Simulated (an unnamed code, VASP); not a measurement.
# One calculation of InP, two programs

```
In P
1.0
     3.09469   -3.26105    0.00000
     3.09469    3.26105    0.00000
     0.00000    0.00000    5.06112
In P
2 2
Cartesian
  4.6128 0.0000 2.5306
  1.5765 0.0000 2.5306
  1.2555 0.0000 0.0000
  4.9339 0.0000 0.0000
```

Alike in both runs: task single point; functional PBE; k mesh 4 × 4 × 4; occupations gaussian, width 0.1 eV; no spin polarisation.

```csv
,VASP,unnamed code
version,VASP 6.6.1,unnamed code
potentials or method,"VASP PAW PBE potentials, release 64 (In_d, P)","scalar-relativistic, plane waves, PAW"
plane-wave cutoff (eV),520,420
valence electrons in the cell,36,36
```

```csv
,VASP,unnamed code,unnamed code less VASP
gap on the k mesh at the Fermi level (eV),none,none,-
pressure (GPa),-1.0,-0.9,+0.07
"traceless stress, the component that is largest in VASP (GPa)",11.67,11.69,+0.017
rms of the force components (eV/Å),0.808,0.803,-0.0046
```

Atom by atom the forces differ by 0.005 eV/Å (rms over components). A gap of «none» marks a metal or a gap that the smearing closes.

How long it took:

- unnamed code: 2.6 s of wall time on 1 thread of an AMD EPYC 7R43 (Zen 3), started by `dft run input.yaml --threads 1 --pin off --max-ram 2560MiB --backend cpu --events-out ev --progress --plain --runs-dir out`.

Each run was timed once on a host shared with other jobs, which can slow it. A time includes anything else that the run computed. The unnamed code was a development build.
